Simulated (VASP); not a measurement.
# NaCl (I4/mmm) in VASP: notebook

The runs below take NaCl through single point, with PBE, r2SCAN.

Everything below comes from runs of VASP 6.6.1. Logs are shortened: lines on timing, memory, paths and dates and some standing lists are left out, and cuts for length are marked.

**1. The cell of the first run**

The structure is tetragonal, space group I4/mmm (No. 139). Conventional cell: a = 4.083 Å, b = 4.083 Å, c = 5.546 Å, α = 90.00°, β = 90.00°, γ = 90.00°. Na (site symmetry 4/mmm) has 6 Cl at 2.77 to 2.89 Å within 3.7 Å. Within 3.7 Å of Cl (site symmetry 4/mmm) lie 6 Na at 2.77 to 2.89 Å.

**2. Single point, PBE (epitaxial xy strain +3.0%)**

INCAR reads:

```
SYSTEM = NaCl
PREC = Accurate
ENCUT = 520
EDIFF = 1E-6
ISMEAR = -1
SIGMA = 0.02
LREAL = .False.
LASPH = .True.
NELM = 80
ALGO = Normal
ISIF = 2
LWAVE = .False.
LCHARG = .True.
GGA = PE
LELF = .True.
LVHAR = .True.
NBANDS = 14
```

KPOINTS reads:

```
regular mesh
0
Gamma
  8 8 8
  0 0 0
```

POSCAR reads:

```
NaCl
1.0
    0.0000000000      2.8867797901      2.7729424172
    2.8867797901      0.0000000000      2.7729424172
    2.8867797901      2.8867797901      0.0000000000
Na Cl
1 1
Direct
    0.0000000000      0.0000000000      0.0000000000
    0.5000000000      0.5000000000      0.5000000000
```

Potentials or basis: VASP PAW PBE potentials, release 64 (Na_pv, Cl).

Run with:

```sh
$ cat potpaw_PBE.64/Na_pv/POTCAR potpaw_PBE.64/Cl/POTCAR > POTCAR
$ mpirun -np 1 vasp_std > vasp.out
```

OUTCAR:

```text
SYSTEM = NaCl
   PREC = Accurate
   ENCUT = 520
   EDIFF = 1E-6
   ISMEAR = -1
   LREAL = .False.
   LASPH = .True.
   NELM = 80
   ISIF = 2
   GGA = PE

 ion  position               nearest neighbor table
   1  0.000  0.000  0.000-
   2  0.500  0.500  0.500-

  LATTYP: Found a body centered tetragonal cell.
 ALAT       =     4.0825231307
 C/A-ratio  =     1.3584454164

  Lattice vectors:

 A1 = (   0.0000000000,  -2.8867797901,  -2.7729424172)
 A2 = (   0.0000000000,   2.8867797901,  -2.7729424172)
 A3 = (   2.8867797901,   0.0000000000,   2.7729424172)

Analysis of symmetry for initial positions (statically):
=====================================================================
 Subroutine PRICEL returns:
 Original cell was already a primitive cell.

 Routine SETGRP: Setting up the symmetry group for a
 body centered tetragonal supercell.

 Subroutine GETGRP returns: Found 16 space group operations
 (whereof 16 operations were pure point group operations)
 out of a pool of 16 trial point group operations.

The static configuration has the point symmetry D_4h.

Analysis of symmetry for dynamics (positions and initial velocities):
=====================================================================
 Subroutine PRICEL returns:
 Original cell was already a primitive cell.

 Routine SETGRP: Setting up the symmetry group for a
 body centered tetragonal supercell.

 Subroutine GETGRP returns: Found 16 space group operations
 (whereof 16 operations were pure point group operations)
 out of a pool of 16 trial point group operations.

The dynamic configuration has the point symmetry D_4h.

 Subroutine INISYM returns: Found 16 space group operations
 (whereof 16 operations are pure point group operations),
 and found     1 'primitive' translations

----------------------------------------------------------------------------------------

                                     Primitive cell

  volume of cell :      46.2166

  direct lattice vectors                    reciprocal lattice vectors
     0.000000000  2.886779790  2.772942417    -0.173203374  0.173203374  0.180313878
     2.886779790  0.000000000  2.772942417     0.173203374 -0.173203374  0.180313878
     2.886779790  2.886779790  0.000000000     0.173203374  0.173203374 -0.180313878

  length of vectors
     4.002837394  4.002837394  4.082523131     0.304157709  0.304157709  0.304157709

  position of ions in fractional coordinates (direct lattice)
     0.000000000  0.000000000  0.000000000
     0.500000000  0.500000000  0.500000000

  ion indices of the primitive-cell ions
   primitive index   ion index
                 1           1
                 2           2

----------------------------------------------------------------------------------------

 KPOINTS: regular mesh

Automatic generation of k-mesh.
 Grid dimensions read from file:
 generate k-points for:    8    8    8

 Generating k-lattice:

  Cartesian coordinates                     Fractional coordinates (reciprocal lattice)
    -0.021650422  0.021650422  0.022539235     0.125000000  0.000000000  0.000000000
     0.021650422 -0.021650422  0.022539235     0.000000000  0.125000000  0.000000000
     0.021650422  0.021650422 -0.022539235     0.000000000  0.000000000  0.125000000

  Length of vectors
     0.038019714  0.038019714  0.038019714

  Shift w.r.t. Gamma in fractional coordinates (k-lattice)
     0.000000000  0.000000000  0.000000000

 Subroutine IBZKPT returns following result:
 ===========================================

 Found     59 irreducible k-points:

 Following reciprocal coordinates:
            Coordinates               Weight
  0.000000  0.000000  0.000000      1.000000
  0.125000 -0.000000  0.000000      8.000000
  0.250000 -0.000000  0.000000      8.000000
  0.375000 -0.000000  0.000000      8.000000
  0.500000 -0.000000  0.000000      4.000000
  0.125000  0.125000  0.000000      2.000000
[... 16 lines left out ...]
  0.250000  0.000000  0.125000     16.000000
  0.375000  0.000000  0.125000     16.000000
 [... further k-points ...]
   k-points           NKPTS =     59   k-points in BZ     NKDIM =     59   number of bands    NBANDS=     14
   number of dos      NEDOS =    301   number of ions     NIONS =      2
   total plane-waves  NPLWV =  27000
   dimension x,y,z NGX =    30 NGY =   30 NGZ =   30
   dimension x,y,z NGXF=    60 NGYF=   60 NGZF=   60
   ions per type =               1   1
   NGX,Y,Z   is equivalent  to a cutoff of  12.46, 12.46, 12.22 a.u.
   NGXF,Y,Z  is equivalent  to a cutoff of  24.92, 24.92, 24.43 a.u.
 SYSTEM =  NaCl
   PREC   = accura    normal or accurate (medium, high low for compatibility)
   ISTART =      0    job   : 0-new  1-cont  2-samecut
   ICHARG =      2    charge: 1-file 2-atom 10-const
   ISPIN  =      1    spin polarized calculation?
   LNONCOLLINEAR =      F non collinear calculations
   LSORBIT =      F    spin-orbit coupling
   LASPH  =      T    aspherical Exc in radial PAW
   ENCUT  =  520.0 eV  38.22 Ry    6.18 a.u.   7.44  7.44  7.59*2*pi/ulx,y,z
   NELM   =     80;   NELMIN=  2; NELMDL= -5     # of ELM steps
   EDIFF  = 0.1E-05   stopping-criterion for ELM
   LREAL  =      F    real-space projection
   EDIFFG = 0.1E-04   stopping-criterion for IOM
   NSW    =      0    number of steps for IOM
   IBRION =     -1    ionic relax: 0-MD 1-quasi-New 2-CG
   NFREE  =      0    steps in history (QN), initial steepest desc. (CG)
   ISIF   =      2    stress and relaxation
   ISYM   =      2    0-nonsym 1-usesym 2-fastsym
   POTIM  = 0.5000    time-step for ionic-motion
   TEBEG  =    0.0;   TEEND  =   0.0 temperature during run
   PSTRESS=    0.0 pullay stress
   NELECT =      14.0000    total number of electrons
   NUPDOWN=      -1.0000    fix difference up-down
   EMIN   =  10.00;   EMAX   =-10.00  energy-range for DOS
   EFERMI =   0.00;   METHOD = LEGACY
   ISMEAR =    -1;   SIGMA  =   0.02  broadening in eV -4-tet -1-fermi 0-gaus
   EFERMI_NEDOS =   21; number of points for ismear=-14 and -15
   IALGO  =     38    algorithm
   IMIX   =      4    mixing-type and parameters
     AMIX     =   0.40;   BMIX     =  1.00
     AMIX_MAG =   1.60;   BMIX_MAG =  1.00
  volume/ion in A,a.u.               =      23.11       155.94
  Fermi-wavevector in a.u.,A,eV,Ry     =   1.099474  2.077704 16.447295  1.208842
  Thomas-Fermi vector in A             =   2.235869
   LORBIT       =      0    0 simple, 1 ext, 2 COOP (PROOUT), +10 PAW based schemes
   GGA     = PE    functional components
   LHFCALC =     F    Hartree Fock is set to
   AEXX    =    0.0000 exact exchange contribution
   IVDW    =     0    specifies the selected vdW correction
   LEPSILON=     F    determine dielectric tensor
   LRPA    =     F    only Hartree local field effects (RPA)
 non-spin polarized calculation
  energy-cutoff  :      520.00
  volume of cell :       46.22
 maximum number of plane-waves:      1261
 NGX is ok and might be reduce to    30

 number of electron      13.9999994 magnetization

 Free energy of the ion-electron system (eV)
  ---------------------------------------------------
  ext. energy  EPLUGINS =         0.00000000
  ---------------------------------------------------
  free energy    TOTEN  =        -6.77206279 eV

  energy without entropy =       -6.77206279  energy(sigma->0) =       -6.77206279

 E-fermi :  -0.4209     XC(G=0):  -8.0368

 val. band max:       -0.8903901622   @ k =   0.0000   0.0000   0.0000
 cond. band min:       4.0929831824   @ k =   0.0000   0.0000   0.0000
 fundamental gap:      4.9833733446
 Fermi energy:        -0.4208856792

 k-point     1 :       0.0000    0.0000    0.0000
  band No.  band energies     occupation
      1     -21.7783      2.00000
      2     -21.7782      2.00000
      3     -21.7718      2.00000
      4     -13.4971      2.00000
      5      -0.9283      2.00000
      6      -0.8904      2.00000
      7      -0.8904      2.00000
      8       4.0930      0.00000
      9      10.0967      0.00000
     10      10.0967      0.00000
     11      10.3902      0.00000
     12      12.0666      0.00000
     13      12.5433      0.00000
     14      13.8771      0.00000

 k-point     2 :       0.1250   -0.0000    0.0000
  band No.  band energies     occupation
      1     -21.7810      2.00000
      2     -21.7786      2.00000
      3     -21.7730      2.00000
      4     -13.4539      2.00000
      5      -1.2562      2.00000
      6      -0.9467      2.00000
      7      -0.9340      2.00000
      8       4.5761      0.00000
      9       9.6385      0.00000
     10      10.2664      0.00000
     11      10.4908      0.00000
     12      11.8353      0.00000
     13      12.2316      0.00000
     14      14.7394      0.00000

 k-point     3 :       0.2500   -0.0000    0.0000
  band No.  band energies     occupation
      1     -21.7892      2.00000
      2     -21.7796      2.00000
      3     -21.7743      2.00000
      4     -13.3468      2.00000
      5      -1.9499      2.00000
      6      -1.0357      2.00000
      7      -1.0249      2.00000
      8       5.5480      0.00000
      9       9.0389      0.00000
     10      10.2590      0.00000
     11      10.6199      0.00000
     12      12.1710      0.00000
     13      12.3154      0.00000
     14      14.4994      0.00000

 k-point     4 :       0.3750   -0.0000    0.0000
  band No.  band energies     occupation
      1     -21.7979      2.00000
      2     -21.7805      2.00000
      3     -21.7750      2.00000
      4     -13.2356      2.00000
      5      -2.5233      2.00000
      6      -1.1328      2.00000
      7      -1.0997      2.00000
      8       6.1860      0.00000
      9       9.1595      0.00000
     10       9.9422      0.00000
     11      10.3537      0.00000
     12      13.5273      0.00000
     13      13.5824      0.00000
     14      14.0306      0.00000

 k-point     5 :       0.5000   -0.0000    0.0000
  band No.  band energies     occupation
      1     -21.8015      2.00000
      2     -21.7809      2.00000
      3     -21.7752      2.00000
      4     -13.1882      2.00000
      5      -2.7388      2.00000
      6      -1.1718      2.00000
      7      -1.1299      2.00000
      8       6.3149      0.00000
      9       9.4769      0.00000
     10       9.8026      0.00000
     11      10.2148      0.00000
[... 276 lines left out ...]
 k-point    22 :       0.1250    0.0000    0.1250
  band No.  band energies     occupation
      1     -21.7816      2.00000
      2     -21.7791      2.00000
      3     -21.7729      2.00000
      4     -13.4434      2.00000
      5      -1.2583      2.00000
      6      -1.0221      2.00000
      7      -0.9693      2.00000
      8       4.7232      0.00000
      9       9.3423      0.00000
     10      10.4849      0.00000
     11      10.6867      0.00000
     12      11.1613      0.00000
     13      12.6248      0.00000
     14      15.1648      0.00000

 k-point    23 :       0.2500    0.0000    0.1250
  band No.  band energies     occupation
      1     -21.7870      2.00000
      2     -21.7800      2.00000
      3     -21.7744      2.00000
      4     -13.3621      2.00000
      5      -1.7641      2.00000
      6      -1.1054      2.00000
      7      -1.0667      2.00000
      8       5.5443      0.00000
      9       8.8148      0.00000
     10      10.1634      0.00000
     11      10.8652      0.00000
     12      11.3807      0.00000
     13      12.8452      0.00000
     14      15.6319      0.00000

 k-point    24 :       0.3750    0.0000    0.1250
  band No.  band energies     occupation
      1     -21.7946      2.00000
      2     -21.7811      2.00000
      3     -21.7757      2.00000
      4     -13.2542      2.00000
      5      -2.3154      2.00000
      6      -1.2233      2.00000
      7      -1.1647      2.00000
      8       6.3805      0.00000
      9       8.7648      0.00000
     10       9.5681      0.00000
     11      10.6862      0.00000
     12      12.5279      0.00000
     13      13.8879      0.00000
     14      15.1246      0.00000

 [... further k-points ...]

------------------------ aborting loop because EDIFF is reached ----------------------------------------

  FORCE on cell =-STRESS in cart. coord.  units (eV):
  Direction    XX          YY          ZZ          XY          YZ          ZX
  --------------------------------------------------------------------------------------
  -------------------------------------------------------------------------------------
  Total       -0.1316939     -0.1316939      0.3169453      0.0000000     -0.0000000      0.0000000
  in kB       -4.5653929     -4.5653929     10.9874468      0.0000000     -0.0000000      0.0000000
  external PRESSURE =       0.6188870 kB  Pullay stress =       0.0000000 kB

 VOLUME and BASIS-vectors are now :
 -----------------------------------------------------------------------------
  energy-cutoff  :      520.00
  volume of cell :       46.22
      direct lattice vectors                 reciprocal lattice vectors
     0.000000000  2.886779790  2.772942417    -0.173203374  0.173203374  0.180313878
     2.886779790  0.000000000  2.772942417     0.173203374 -0.173203374  0.180313878
     2.886779790  2.886779790  0.000000000     0.173203374  0.173203374 -0.180313878

 POSITION                                       TOTAL-FORCE (eV/Angst)
 -----------------------------------------------------------------------------------
      0.00000      0.00000      0.00000         0.000000     -0.000000     -0.000000
      2.88678      2.88678      2.77294        -0.000000      0.000000      0.000000
 -----------------------------------------------------------------------------------
    total drift:                               -0.000000      0.000000      0.000000

  FREE ENERGIE OF THE ION-ELECTRON SYSTEM (eV)
  ---------------------------------------------------
  free  energy   TOTEN  =        -6.7720627861 eV

  energy  without entropy=       -6.7720627861  energy(sigma->0) =       -6.77206279
```

It took 18 s on 1 thread of AMD EPYC 9R45 (Zen 5), shared host; peak memory 0.15 GiB.

What came out:

| Property | Result |
| --- | --- |
| Free energy | -6.7721 eV |
| Pressure | 0.1 GPa |
| Band gap on the k mesh | 4.98 eV |

Caveat: the cell differs from its parent crystal (epitaxial xy strain +3.0%). A k mesh can miss the band edges.

(Continued in part 2 of 2.)
